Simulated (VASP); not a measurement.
# AsSe (R3m) in VASP: single point with PBEsol

Aim: the single point of AsSe with PBEsol.

All numbers are computed with VASP 6.6.1; they aren't measurements. Logs are shortened: lines on timing, memory, paths and dates and some standing lists are left out, and cuts for length are marked.

## (1) The cell of the first run

The structure is trigonal, space group R3m (No. 160). The conventional cell has a = 3.898 Å, b = 3.898 Å, c = 10.329 Å, α = 90.00°, β = 90.00°, γ = 120.00°. Se (site symmetry 3m) has 6 As at 2.62 to 3.07 Å within 3.5 Å. Within 3.5 Å of As (site symmetry 3m) lie 6 Se at 2.62 to 3.07 Å.

The cell was generated, and may not be a known phase.

## (2) Single point, PBEsol

INCAR reads:

```
PREC = Accurate
ENCUT = 400
EDIFF = 1E-6
ISMEAR = -1
SIGMA = 0.0816
LREAL = False
LASPH = True
NELM = 120
ALGO = Normal
ISIF = 2
LWAVE = False
LCHARG = False
GGA = PS
NBANDS = 12
GGA_COMPAT = False
```

KPOINTS reads:

```
regular mesh
0
Gamma
  8 8 8
```

POSCAR reads:

```
AsSe
1.0
    1.9487904646     -1.1251346993      3.4428631540
    0.0000000000      2.2502693986      3.4428631540
   -1.9487904646     -1.1251346993      3.4428631540
Se As
1 1
Direct
    0.2320000000      0.2320000000      0.2320000000
    0.7680000000      0.7680000000      0.7680000000
```

Potentials or basis: VASP PAW PBE potentials, release 64 (Se, As).

Run with:

```bash
> cat potpaw_PBE.64/Se/POTCAR potpaw_PBE.64/As/POTCAR > POTCAR
> mpirun -np 1 vasp_std > vasp.out
```

OUTCAR:

```text
PREC = Accurate
   ENCUT = 400
   EDIFF = 1E-6
   ISMEAR = -1
   LREAL = False
   LASPH = True
   NELM = 120
   ISIF = 2
   GGA = PS

 ion  position               nearest neighbor table
   1  0.232  0.232  0.232-   2 2.62   2 2.62   2 2.62
   2  0.768  0.768  0.768-   1 2.62   1 2.62   1 2.62

  LATTYP: Found a trigonal (rhomboedric) cell.
 ALAT       =     4.1130303990
 COS(alpha) =     0.5510102270

  Lattice vectors:

 A1 = (   1.9487904646,  -1.1251346993,   3.4428631540)
 A2 = (   0.0000000000,   2.2502693986,   3.4428631540)
 A3 = (  -1.9487904646,  -1.1251346993,   3.4428631540)

Analysis of symmetry for initial positions (statically):
=====================================================================
 Subroutine PRICEL returns:
 Original cell was already a primitive cell.

 Routine SETGRP: Setting up the symmetry group for a
 trigonal (rhombohedral) supercell.

 Subroutine GETGRP returns: Found  6 space group operations
 (whereof  6 operations were pure point group operations)
 out of a pool of 12 trial point group operations.

The static configuration has the point symmetry C_3v.

Analysis of symmetry for dynamics (positions and initial velocities):
=====================================================================
 Subroutine PRICEL returns:
 Original cell was already a primitive cell.

 Routine SETGRP: Setting up the symmetry group for a
 trigonal (rhombohedral) supercell.

 Subroutine GETGRP returns: Found  6 space group operations
 (whereof  6 operations were pure point group operations)
 out of a pool of 12 trial point group operations.

The dynamic configuration has the point symmetry C_3v.

 Subroutine INISYM returns: Found  6 space group operations
 (whereof  6 operations are pure point group operations),
 and found     1 'primitive' translations

----------------------------------------------------------------------------------------

                                     Primitive cell

  volume of cell :      45.2940

  direct lattice vectors                    reciprocal lattice vectors
     1.948790465 -1.125134699  3.442863154     0.256569400 -0.148130412  0.096818641
     0.000000000  2.250269399  3.442863154     0.000000000  0.296260824  0.096818641
    -1.948790465 -1.125134699  3.442863154    -0.256569400 -0.148130412  0.096818641

  length of vectors
     4.113030399  4.113030399  4.113030399     0.311679844  0.311679844  0.311679844

[... 88 lines left out ...]
   POTIM  = 0.5000    time-step for ionic-motion
   TEBEG  =    0.0;   TEEND  =   0.0 temperature during run
   PSTRESS=    0.0 pullay stress
   NELECT =      11.0000    total number of electrons
   NUPDOWN=      -1.0000    fix difference up-down
   EMIN   =  10.00;   EMAX   =-10.00  energy-range for DOS
   EFERMI =   0.00;   METHOD = LEGACY
   ISMEAR =    -1;   SIGMA  =   0.08  broadening in eV -4-tet -1-fermi 0-gaus
   EFERMI_NEDOS =   21; number of points for ismear=-14 and -15
   IALGO  =     38    algorithm
   IMIX   =      4    mixing-type and parameters
     AMIX     =   0.40;   BMIX     =  1.00
     AMIX_MAG =   1.60;   BMIX_MAG =  1.00
  volume/ion in A,a.u.               =      22.65       152.83
  Fermi-wavevector in a.u.,A,eV,Ry     =   1.021391  1.930150 14.194145  1.043240
  Thomas-Fermi vector in A             =   2.155013
   LORBIT       =      0    0 simple, 1 ext, 2 COOP (PROOUT), +10 PAW based schemes
   GGA     = PS    functional components
   LHFCALC =     F    Hartree Fock is set to
   AEXX    =    0.0000 exact exchange contribution
   IVDW    =     0    specifies the selected vdW correction
   LEPSILON=     F    determine dielectric tensor
   LRPA    =     F    only Hartree local field effects (RPA)
 non-spin polarized calculation
  energy-cutoff  :      400.00
  volume of cell :       45.29
 maximum number of plane-waves:       837
   NGX = 13   NGY = 13   NGZ = 13

 number of electron      11.0000000 magnetization

 Free energy of the ion-electron system (eV)
  ---------------------------------------------------
  ext. energy  EPLUGINS =         0.00000000
  ---------------------------------------------------
  free energy    TOTEN  =        -8.60705666 eV

  energy without entropy =       -8.56725889  energy(sigma->0) =       -8.58715777

 E-fermi :   4.9673     XC(G=0):  -9.9948

 val. band max:        4.9574828712   @ k =  -0.1250   0.3750   0.1250
 cond. band min:       4.9753162766   @ k =  -0.2500   0.1250   0.1250
 fundamental gap:      0.0178334055
 Fermi energy:         4.9672819851

 k-point     1 :       0.0000    0.0000    0.0000
  band No.  band energies     occupation
      1     -10.8910      2.00000
      2      -3.0714      2.00000
      3       1.6821      2.00000
      4       1.8619      2.00000
      5       1.8619      2.00000
      6       6.2520      0.00000
      7       6.9176      0.00000
      8       6.9176      0.00000
      9      11.0032      0.00000
     10      11.0032      0.00000
     11      11.1071      0.00000
     12      12.7928      0.00000
[... 331 lines left out ...]
 k-point    24 :       0.3750    0.1250    0.1250
  band No.  band energies     occupation
      1      -9.9705      2.00000
      2      -5.1691      2.00000
      3       0.3563      2.00000
      4       1.9571      2.00000
      5       3.4374      2.00000
      6       4.2140      1.99980
      7       5.1164      0.27719
      8       7.1448      0.00000
      9      10.6835      0.00000
     10      12.1367      0.00000
     11      13.4049      0.00000
     12      14.9227      0.00000

 [... further k-points ...]

------------------------ aborting loop because EDIFF is reached ----------------------------------------

  FORCE on cell =-STRESS in cart. coord.  units (eV):
  Direction    XX          YY          ZZ          XY          YZ          ZX
  --------------------------------------------------------------------------------------
  -------------------------------------------------------------------------------------
  Total        0.0116628      0.0116628     -0.8092801      0.0000000     -0.0000000      0.0000000
  in kB        0.4125475      0.4125475    -28.6265329      0.0000000     -0.0000000      0.0000000
  external PRESSURE =      -9.2671460 kB  Pullay stress =       0.0000000 kB

 VOLUME and BASIS-vectors are now :
 -----------------------------------------------------------------------------
  energy-cutoff  :      400.00
  volume of cell :       45.29
      direct lattice vectors                 reciprocal lattice vectors
     1.948790465 -1.125134699  3.442863154     0.256569400 -0.148130412  0.096818641
     0.000000000  2.250269399  3.442863154     0.000000000  0.296260824  0.096818641
    -1.948790465 -1.125134699  3.442863154    -0.256569400 -0.148130412  0.096818641

 POSITION                                       TOTAL-FORCE (eV/Angst)
 -----------------------------------------------------------------------------------
      0.00000      0.00000      2.39623         0.000000      0.000000      0.767837
      0.00000      0.00000      7.93236         0.000000      0.000000     -0.767837
 -----------------------------------------------------------------------------------
    total drift:                                0.000000      0.000000      0.000117

  FREE ENERGIE OF THE ION-ELECTRON SYSTEM (eV)
  ---------------------------------------------------
  free  energy   TOTEN  =        -8.6070566638 eV

  energy  without entropy=       -8.5672588853  energy(sigma->0) =       -8.58715777
```

OSZICAR:

```text
N       E                     dE             d eps       ncg     rms          rms(c)
DAV:   1     0.329681348616E+02    0.32968E+02   -0.38194E+03  1568   0.591E+02
DAV:   2    -0.682595165630E+01   -0.39794E+02   -0.37867E+02  2052   0.115E+02
DAV:   3    -0.861100568492E+01   -0.17851E+01   -0.17708E+01  1996   0.262E+01
DAV:   4    -0.862008669349E+01   -0.90810E-02   -0.90795E-02  1764   0.220E+00
DAV:   5    -0.862012242054E+01   -0.35727E-04   -0.35727E-04  1988   0.139E-01    0.488E+00
DAV:   6    -0.860961235442E+01    0.10510E-01   -0.26672E-02  1720   0.621E-01    0.294E+00
DAV:   7    -0.860706053043E+01    0.25518E-02   -0.78337E-03  1908   0.520E-01    0.244E-01
DAV:   8    -0.860704514688E+01    0.15384E-04   -0.58239E-04  1780   0.122E-01    0.405E-02
DAV:   9    -0.860705633102E+01   -0.11184E-04   -0.70039E-05  1936   0.512E-02    0.226E-02
DAV:  10    -0.860705666377E+01   -0.33275E-06   -0.42675E-06  1772   0.132E-02
   1 F= -.86070567E+01 E0= -.85871578E+01  d E =-.397978E-01
```

Wall time 16 s (1 thread of Intel Xeon (Emerald Rapids), shared host); peak memory 0.17 GiB.

Results:

```
Free energy            : -8.6071 eV
Pressure               : -0.9 GPa
Largest force          : 0.768 eV/Å
Band gap on the k mesh : zero (an odd number of electrons rules out a gap without spin polarisation)
```

Forces in eV/Å, atoms in the order of the input:
```
Se   0.000  0.000  0.768
As   0.000  0.000 -0.768
```

Stress tensor (GPa, compression positive):
```
 0.04  0.00  0.00
 0.00  0.04  0.00
 0.00  0.00 -2.86
```

Levels at points of the mesh, in eV from the Fermi level:
| k point | band 1 | band 2 | band 3 | band 4 | band 5 | band 6 | band 7 | band 8 | band 9 | band 10 |
| --- | --- | --- | --- | --- | --- | --- | --- | --- | --- | --- |
| (0.00, 0.00, 0.00) | -15.86 | -8.04 | -3.29 | -3.11 | -3.11 | 1.28 | 1.95 | 1.95 | 6.04 | 6.04 |
| (0.50, 0.00, 0.00) | -14.04 | -11.62 | -3.40 | -3.33 | -1.70 | -1.21 | -0.54 | -0.01 | 8.37 | 9.14 |
| (0.50, 0.50, 0.00) | -13.92 | -10.44 | -6.71 | -4.88 | -4.85 | 1.39 | 3.77 | 4.93 | 5.21 | 9.90 |
| (0.50, 0.50, 0.50) | -14.62 | -11.16 | -2.80 | -2.80 | -2.04 | -0.37 | -0.37 | -0.08 | 7.67 | 10.07 |

Caveat: the PAW data sets were made with another functional, which shifts forces and pressure a little; an odd number of electrons without spin polarisation forces a metal; a magnetic or distorted state may lie lower.
